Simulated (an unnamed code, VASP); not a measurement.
**Two plane-wave programs on BN**

```
B N
1.0
     2.46632    0.00000    0.00000
    -1.23316    2.13590    0.00000
     0.00000    0.00000    6.78581
B N
2 2
Direct
  0.33333 0.66667 0.25000
  0.66667 0.33333 0.75000
  0.33333 0.66667 0.75000
  0.66667 0.33333 0.25000
```

Alike in both runs: functional r2SCAN; k mesh 12 × 12 × 4; occupations fermi-dirac, width 0.02 eV; no spin polarisation.

The unnamed code relaxed the structure, and its values are those at the end. VASP's run is a single point on that final structure, the one shown.

|  | VASP | unnamed code |
| --- | --- | --- |
| version | VASP 6.6.1 | unnamed code |
| potentials or method | VASP PAW PBE potentials, release 64 (B, N) | PAW plane waves |
| plane-wave cutoff (eV) | 660 | 500 |
| valence electrons in the cell | 16 | 16 |

```tsv
	VASP	unnamed code	unnamed code less VASP
gap on the k mesh at the Fermi level (eV)	4.98	4.94	-0.044
pressure (GPa)	11.3	10.6	-0.71
```

VASP's potentials were made for PBE, not for r2SCAN. The unnamed code's warnings: stress scf threshold loose.

Time and hardware:

|  | unnamed code | VASP |
| --- | --- | --- |
| wall time | 7.5 s | not given |
| run on | 2 threads | 1 core |
| processor | Intel Xeon 6975P-C (Granite Rapids) | Intel Xeon 8259CL |
| launch command | `dft run input.yaml --threads 2 --pin off --max-ram 5120MiB --backend cpu --events-out ev --progress --plain --runs-dir out` | `mpirun -np 1 vasp_std > vasp.out` |

Each time is that of a single run on a host shared with other jobs, which can slow it. The unnamed code's time covers its whole relaxation. The unnamed code was a development build. These times show the scale of the cost.
